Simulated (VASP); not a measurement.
# Al15GaN16 (a cell with a defect) in VASP: electric field gradients with PBE

Aim: the electric field gradients of Al15GaN16 (a cell with a defect) with PBE.

Program: VASP 6.6.1. These are calculated values, not measurements. Logs are shortened: lines on timing, memory, paths and dates and some standing lists are left out, and cuts for length are marked.

**1. The cell of the first run**

The cell holds a defect, 32 atoms: a = 6.260 Å, b = 6.260 Å, c = 10.035 Å, α = 90.00°, β = 90.00°, γ = 120.00°.

**2. Electric field gradients, PBE, collinear spin**

File INCAR:

```
PREC     = Accurate       # precision mode
ENCUT    = 520            # plane-wave cutoff, eV
EDIFF    = 1E-8           # SCF threshold, eV
ISMEAR   = -1             # smearing method
SIGMA    = 0.01           # smearing width, eV
LREAL    = Auto         
LASPH    = T              # aspherical terms in the spheres
NELM     = 150            # most SCF steps
ALGO     = Normal         # electronic algorithm
ISIF     = 2              # what is computed and relaxed
LWAVE    = F              # write WAVECAR
LCHARG   = F              # write CHGCAR
ISPIN    = 2              # spin polarisation
MAGMOM   = 0 0 0.01 0 0 0.01 0 0.01 0 0.01 0 0.01 0 0 0 0.02 0.02 0.01 0.01 0.02 0.02 0.01 0.01 0.01 0.02 0.01 0.01 0.01 0.01 0.01 0.01 0.01 # initial moments
LORBIT   = 11             # projections on sites
NUPDOWN  = 1.0            # fixed moment
GGA      = PE             # functional
LEFG     = T            
NELECT   = 139.0        
NBANDS   = 95             # bands
KPAR     = 2
```

File KPOINTS:

```
Automatic mesh
0
Gamma
  2 2 2
  0.5 0.5 0.5
```

File POSCAR:

```
Al15GaN16
1.0
    6.2595139128      0.0000000578      0.0000000000
   -3.1297570064      5.4208980350      0.0000000000
    0.0000000000      0.0000000000     10.0348065929
Al Ga N
15 1 16
Direct
    0.3343608682      0.1664937099      0.2485011566
    0.3337413470      0.1678366003      0.7510190993
    0.1688255623      0.3336765477      1.0023571171
    0.3340420764      0.6706722892      0.2513883154
    0.1677006259      0.8340171915      0.4995835296
    0.3334833855      0.6717848100      0.7537263763
    0.1669605836      0.8334507461      0.9998126957
    0.8313853339      0.1683456162      0.2513244918
    0.6668382244      0.3332302790      0.4995524755
    0.8305922819      0.1689649928      0.7536235492
    0.6674102308      0.3342555684      0.9997658376
    0.8334832536      0.6675150722      0.2494506957
    0.6702352584      0.8316856224      0.5025767290
    0.8331616659      0.6679984804      0.7494341940
    0.6691321188      0.8328196390      1.0021395455
    0.1691571558      0.3324638508      0.5037918865
    0.3383471288      0.1619866814      0.4355763345
    0.1677842330      0.3347058009      0.1916802453
    0.3333930055      0.1667764027      0.9394177863
    0.1668773094      0.3363056454      0.6987552836
    0.3397310741      0.6752323701      0.4402686586
    0.1654717936      0.8327597687      0.1875674116
    0.3351547983      0.6688817824      0.9425905308
    0.1663827831      0.8347741385      0.6885705998
    0.8266456201      0.1625963562      0.4401027257
    0.6672261843      0.3351615325      0.1874494415
    0.8338304163      0.1676107336      0.9424418433
    0.6659546009      0.3343200992      0.6885308440
    0.8346861882      0.6656924537      0.4380153873
    0.6684785988      0.8345757169      0.1905992590
    0.8336985674      0.6669136336      0.9379053431
    0.6676332810      0.8355818364      0.6919717314
```

Potentials or basis: VASP PAW PBE potentials, release 64 (Al, Ga_d, N).

Command:

```console
> cat potpaw_PBE.64/Al/POTCAR potpaw_PBE.64/Ga_d/POTCAR potpaw_PBE.64/N/POTCAR > POTCAR
> mpirun -np 2 vasp_std > vasp.out
```

OUTCAR:

```text
PREC = Accurate
   ENCUT = 520
   EDIFF = 1E-8
   ISMEAR = -1
   LREAL = Auto
   LASPH = T
   NELM = 150
   ISIF = 2
   ISPIN = 2
   LORBIT = 11
   NUPDOWN = 1.0
   GGA = PE
   NELECT = 139.0

 ion  position               nearest neighbor table
   1  0.334  0.166  0.249-  17 1.88  18 1.90  26 1.91  22 1.91   3 3.06   7 3.08  11 3.08   9 3.10
                             5 3.10   4 3.10   8 3.11  16 3.13  12 3.13  12 3.13   8 3.15   4 3.16
   2  0.334  0.168  0.751-  19 1.89  20 1.89  28 1.91  24 1.91  16 3.06  11 3.08   7 3.09   3 3.09
                             9 3.10   6 3.10   5 3.10  10 3.11  14 3.13  14 3.13  10 3.15   6 3.16
   3  0.169  0.334  0.002-  18 1.90  19 1.90  27 1.91  23 1.91   1 3.06   2 3.09   4 3.10   6 3.10
                             8 3.10  10 3.10  11 3.12   7 3.13  15 3.13  15 3.13   7 3.13  11 3.14
   4  0.334  0.671  0.251-  21 1.90  22 1.90  30 1.91  18 1.92   5 3.07  15 3.09   7 3.09   3 3.10
                             1 3.10  13 3.11   8 3.11  12 3.12  16 3.13  12 3.14   8 3.15   1 3.16
   5  0.168  0.834  0.500-  21 1.89  17 1.89  24 1.90  29 1.91   4 3.07  14 3.09  12 3.10   1 3.10
                             2 3.10  13 3.11   6 3.11  16 3.12   9 3.12   9 3.13  13 3.15
   6  0.333  0.672  0.754-  23 1.90  20 1.90  24 1.91  32 1.91   7 3.04  15 3.09   3 3.10   2 3.10
                             5 3.11  16 3.11  10 3.11  13 3.11  14 3.12  14 3.14  10 3.15   2 3.16
   7  0.167  0.833  1.000-  22 1.88  23 1.89  19 1.91  31 1.91   6 3.04   1 3.08   2 3.09  12 3.09
                             4 3.09  14 3.10  15 3.11   3 3.13  11 3.13  11 3.13   3 3.13  15 3.15
   8  0.831  0.168  0.251-  25 1.89  26 1.91  30 1.91  18 1.92   9 3.06  15 3.09  11 3.09   3 3.10
                             1 3.11  13 3.11   4 3.11  12 3.12  16 3.13  12 3.14   4 3.15   1 3.15
   9  0.667  0.333  0.500-  25 1.89  17 1.89  28 1.90  29 1.91   8 3.06  14 3.10  12 3.10   1 3.10
                             2 3.10  10 3.11  13 3.11  16 3.11   5 3.12   5 3.13  13 3.15
  10  0.831  0.169  0.754-  27 1.89  20 1.90  28 1.90  32 1.91  11 3.04  15 3.09   3 3.10   2 3.11
                            16 3.11   9 3.11   6 3.11  13 3.11  14 3.12  14 3.14   6 3.15   2 3.15
  11  0.667  0.334  1.000-  26 1.88  27 1.89  31 1.91  19 1.91  10 3.04   1 3.08   2 3.08  12 3.09
                             8 3.09  14 3.10  15 3.12   3 3.12   7 3.13   7 3.13   3 3.14  15 3.14
  12  0.833  0.668  0.249-  29 1.89  30 1.89  22 1.90  26 1.91  15 3.06  11 3.09   7 3.09   9 3.10
                             5 3.10  13 3.10   8 3.12   4 3.12   1 3.13   1 3.13   4 3.14   8 3.14
  13  0.670  0.832  0.503-  21 1.90  32 1.90  25 1.90  29 1.90  14 3.04  12 3.10   5 3.11   9 3.11
                             4 3.11   6 3.11   8 3.11  10 3.11  16 3.13  16 3.13   9 3.15   5 3.15
  14  0.833  0.668  0.749-  31 1.89  32 1.90  24 1.91  28 1.91  13 3.04   5 3.09   9 3.10  11 3.10
                             7 3.10  15 3.10  10 3.12   6 3.12   2 3.13   2 3.13   6 3.14  10 3.14
  15  0.669  0.833  0.002-  30 1.89  31 1.90  23 1.91  27 1.91  12 3.06   6 3.09  10 3.09   4 3.09
                             8 3.09  14 3.10   7 3.11  11 3.12   3 3.13   3 3.13  11 3.14   7 3.15
  16  0.169  0.332  0.504-  20 1.96  25 1.96  21 1.96  17 1.96   2 3.06  10 3.11   6 3.11   9 3.11
                             5 3.12   8 3.13   4 3.13   1 3.13  13 3.13  13 3.13
  17  0.338  0.162  0.436-   1 1.88   5 1.89   9 1.89  16 1.96
  18  0.168  0.335  0.192-   3 1.90   1 1.90   4 1.92   8 1.92
  19  0.333  0.167  0.939-   2 1.89   3 1.90   7 1.91  11 1.91
  20  0.167  0.336  0.699-   2 1.89   6 1.90  10 1.90  16 1.96
  21  0.340  0.675  0.440-   5 1.89   4 1.90  13 1.90  16 1.96
  22  0.165  0.833  0.188-   7 1.88   4 1.90  12 1.90   1 1.91
[... 8 lines left out ...]
  31  0.834  0.667  0.938-  14 1.89  15 1.90  11 1.91   7 1.91
  32  0.668  0.836  0.692-  14 1.90  13 1.90  10 1.91   6 1.91

  LATTYP: Found a hexagonal cell.
 ALAT       =     6.2595139128
 C/A-ratio  =     1.6031287306

  Lattice vectors:

 A1 = (   6.2595139128,   0.0000000578,   0.0000000000)
 A2 = (  -3.1297570064,   5.4208980350,   0.0000000000)
 A3 = (   0.0000000000,   0.0000000000,  10.0348065929)

Analysis of symmetry for initial positions (statically):
=====================================================================
 Subroutine PRICEL returns:
 Original cell was already a primitive cell.

 Routine SETGRP: Setting up the symmetry group for a
 hexagonal supercell.

 Subroutine GETGRP returns: Found  1 space group operations
 (whereof  1 operations were pure point group operations)
 out of a pool of 24 trial point group operations.

The static configuration has the point symmetry C_1 .

Analysis of symmetry for dynamics (positions and initial velocities):
=====================================================================
 Subroutine PRICEL returns:
 Original cell was already a primitive cell.

 Routine SETGRP: Setting up the symmetry group for a
[... 1229 lines left out ...]
     80      12.1200      0.00000
     81      12.1482      0.00000
 Fermi energy:         6.0626567152

 spin component 2

 k-point     1 :       0.2500    0.2500    0.2500
  band No.  band energies     occupation
      1      -8.6021      1.00000
      2      -8.2252      1.00000
      3      -8.0313      1.00000
      4      -7.9878      1.00000
      5      -7.7593      1.00000
      6      -7.7091      1.00000
[... 997 lines left out ...]
     80      12.2471      0.00000
     81      12.2969      0.00000
 [bands above 81 left out]

------------------------ aborting loop because EDIFF is reached ----------------------------------------

  FORCE on cell =-STRESS in cart. coord.  units (eV):
  Direction    XX          YY          ZZ          XY          YZ          ZX
  --------------------------------------------------------------------------------------
  -------------------------------------------------------------------------------------
  Total       14.7627499     14.0476654     23.5634851     -0.6990926      0.0409590     -0.1065407
  in kB       69.4635522     66.0988464    110.8738811     -3.2894584      0.1927253     -0.5013089
  external PRESSURE =      82.1454266 kB  Pullay stress =       0.0000000 kB

 VOLUME and BASIS-vectors are now :
 -----------------------------------------------------------------------------
  energy-cutoff  :      520.00
  volume of cell :      340.50
      direct lattice vectors                 reciprocal lattice vectors
     6.259513913  0.000000058  0.000000000     0.159756813  0.092235641  0.000000000
    -3.129757006  5.420898035  0.000000000    -0.000000002  0.184471279  0.000000000
     0.000000000  0.000000000 10.034806593     0.000000000  0.000000000  0.099653141

 POSITION                                       TOTAL-FORCE (eV/Angst)
 -----------------------------------------------------------------------------------
      1.57185      0.90255      2.49366         0.127138     -0.091335     -0.127238
      1.56377      0.90983      7.53633         0.095866     -0.095879     -0.103379
      0.01244      1.80883      0.02365        -0.131854      0.061763     -0.263869
     -0.00810      3.63565      2.52263         0.144739      0.012551     -0.094622
     -1.56055      4.52112      5.01322         0.049670      0.007688     -0.163827
     -0.01508      3.64168      7.56350         0.148550      0.002155     -0.190041
[... 24 lines left out ...]
      3.13127      3.61527      9.41170         0.077927     -0.012393      0.189716
      1.56389      4.52960      6.94380        -0.062025     -0.017707      0.053630
 -----------------------------------------------------------------------------------
    total drift:                                0.003471      0.004546      0.037145

  FREE ENERGIE OF THE ION-ELECTRON SYSTEM (eV)
  ---------------------------------------------------
  free  energy   TOTEN  =      -224.5538506810 eV

  energy  without entropy=     -224.5511434371  energy(sigma->0) =     -224.55249706

 Electric field gradients (V/A^2)
---------------------------------------------------------------------
 ion       V_xx      V_yy      V_zz      V_xy      V_xz      V_yz
---------------------------------------------------------------------
   1      -0.170     1.239    -1.069     0.921    -1.194     1.085
   2      -2.820     0.919     1.901     2.856     0.430     0.197
   3      -0.453     0.371     0.081     0.876     1.055    -0.792
   4      -0.479     1.062    -0.584     0.950    -1.464    -0.327
   5      -1.500    -0.813     2.313     0.161     1.981     1.686
   6       1.273    -2.490     1.217     0.926    -1.476     0.749
[... 24 lines left out ...]
  31       0.968     0.945    -1.914     0.201    -1.186     0.822
  32       0.576     0.235    -0.811    -0.189    -3.013     1.594
---------------------------------------------------------------------

 Electric field gradients after diagonalization (V/A^2)
 (convention: |V_zz| > |V_xx| > |V_yy|)
----------------------------------------------------------------------
 ion       V_xx      V_yy      V_zz     asymmetry (V_yy - V_xx)/ V_zz
----------------------------------------------------------------------
   1       1.799     0.642    -2.441       0.474
   2       2.655     1.722    -4.377       0.213
   3       1.031     0.857    -1.888       0.092
   4       1.936     0.123    -2.060       0.880
   5      -2.548    -1.187     3.734       0.364
   6       2.725     0.274    -2.999       0.817
[... 24 lines left out ...]
  31       1.421     1.121    -2.542       0.118
  32       3.411     0.153    -3.564       0.914
----------------------------------------------------------------------

           NMR quadrupolar parameters

 Cq : quadrupolar parameter    Cq=e*Q*V_zz/h
 eta: asymmetry parameters     (V_yy - V_xx)/ V_zz
 Q  : nuclear electric quadrupole moment in mb (millibarn)
----------------------------------------------------------------------
 ion       Cq(MHz)       eta       Q (mb)
----------------------------------------------------------------------
   1      -0.006       0.474       1.000
   2      -0.011       0.213       1.000
   3      -0.005       0.092       1.000
   4      -0.005       0.880       1.000
   5       0.009       0.364       1.000
   6      -0.007       0.817       1.000
[... 24 lines left out ...]
  31      -0.006       0.118       1.000
  32      -0.009       0.914       1.000
----------------------------------------------------------------------

 total charge

# of ion       s       p       d       tot
------------------------------------------
    1        0.371   0.440   0.000   0.811
    2        0.371   0.440   0.000   0.811
    3        0.372   0.434   0.000   0.806
    4        0.369   0.434   0.000   0.803
    5        0.373   0.441   0.000   0.814
    6        0.371   0.437   0.000   0.808
[... 24 lines left out ...]
   31        1.230   2.629   0.000   3.859
   32        1.230   2.624   0.000   3.854
--------------------------------------------------
tot         26.089  49.407  10.174  85.671

 magnetization (x)

# of ion       s       p       d       tot
------------------------------------------
    1        0.002   0.004   0.000   0.006
    2        0.003   0.004   0.000   0.007
    3        0.005   0.004   0.000   0.009
    4        0.003   0.004   0.000   0.007
    5        0.003   0.002   0.000   0.005
    6        0.004   0.005   0.000   0.009
[... 24 lines left out ...]
   31        0.008   0.003   0.000   0.011
   32        0.008   0.001   0.000   0.009
--------------------------------------------------
tot          0.239   0.103   0.002   0.344
```

It took 7.4 min on 2 MPI ranks of Intel Xeon 6975P-C (Granite Rapids), shared host; peak memory 0.86 GiB.

Results:

```yaml
Free_energy: -224.5539 eV
Largest_force: 0.404 eV/Å
Net_moment: 1.00 μB per cell
Site_moments: Al +0.01; Ga +0.05; N +0.02, +0.01 (each value once) μB
Largest_electric_field_gradient_by_atom: Al -2.4, -4.4, -1.9, -2.1, +3.7, -3.0, +1.8, -1.8, +3.5, -2.8, -1.6, -2.7, -2.2 (each value once); Ga +3.1; N +20.1, -3.4, -3.7, +17.8, +18.9, -2.8, -4.4, -2.0, +19.0, -3.0, -1.9, -2.7, -2.5, -3.6 (each value once) V/Å²
Valence_electrons_inside_the_program's_atomic_spheres: Al 0.81, 0.80 (each value once); Ga 11.88; N 3.85, 3.86, 3.84 (each value once)
```

Forces on the atoms (eV/Å):
```
Al   0.127 -0.091 -0.127
Al   0.096 -0.096 -0.103
Al  -0.132  0.062 -0.264
Al   0.145  0.013 -0.095
Al   0.050  0.008 -0.164
Al   0.149  0.002 -0.190
Al  -0.033  0.076 -0.152
Al   0.062 -0.114 -0.109
Al  -0.001 -0.065 -0.168
Al   0.107 -0.104 -0.176
Al  -0.077 -0.048 -0.158
Al   0.061 -0.045 -0.228
Al  -0.243  0.158 -0.239
Al   0.061 -0.035 -0.230
Al  -0.178  0.140 -0.189
Ga  -0.079  0.051 -0.233
N    0.142 -0.050  0.278
N   -0.117  0.039  0.132
N    0.093 -0.002  0.337
N   -0.088  0.001  0.394
N   -0.003  0.057 -0.023
N   -0.091  0.055  0.203
N    0.072 -0.088  0.154
N   -0.086  0.040  0.210
N   -0.041 -0.070 -0.004
N   -0.026  0.094  0.213
N    0.079 -0.065  0.177
N   -0.048  0.113  0.208
N    0.035  0.013  0.252
N   -0.051 -0.019  0.049
N    0.078 -0.012  0.190
N   -0.062 -0.018  0.054
```

Electric field gradients, principal values (V/Å²):
```tsv
atom	least	middle	greatest (by size)
1 Al	0.642	1.799	-2.441
2 Al	1.722	2.655	-4.377
3 Al	0.857	1.031	-1.888
4 Al	0.123	1.936	-2.060
5 Al	-1.187	-2.548	3.734
6 Al	0.274	2.725	-2.999
7 Al	-0.096	-1.744	1.839
8 Al	0.155	1.637	-1.791
9 Al	-0.906	-2.566	3.472
10 Al	0.568	2.270	-2.838
11 Al	-0.255	-1.515	1.770
12 Al	0.046	1.575	-1.620
13 Al	1.086	1.620	-2.706
14 Al	0.333	1.479	-1.812
15 Al	0.428	1.736	-2.164
16 Ga	-0.664	-2.403	3.067
17 N	-9.335	-10.720	20.055
18 N	0.973	2.403	-3.377
19 N	1.732	1.958	-3.690
20 N	-8.524	-9.250	17.774
21 N	-7.850	-11.080	18.930
22 N	1.091	1.734	-2.825
23 N	0.968	3.435	-4.403
24 N	0.387	1.645	-2.032
25 N	-7.731	-11.260	18.991
26 N	1.185	1.767	-2.952
27 N	1.042	3.369	-4.411
28 N	0.262	1.597	-1.860
29 N	0.434	1.437	-1.871
30 N	0.917	1.786	-2.703
31 N	1.121	1.421	-2.542
32 N	0.153	3.411	-3.564
```

Caveat: the k points lie up to 0.58 Å⁻¹ apart; the cell carries a net charge on a neutralising background, which shifts energy and pressure; the cell is charged against a uniform background, so pressure and absolute levels hang on convention; without QUAD_EFG the Cq values of the log hold for a quadrupole moment of 1 mb, not for the nuclei; the total moment is fixed, so each spin has its own Fermi level and the state may be an excited one.
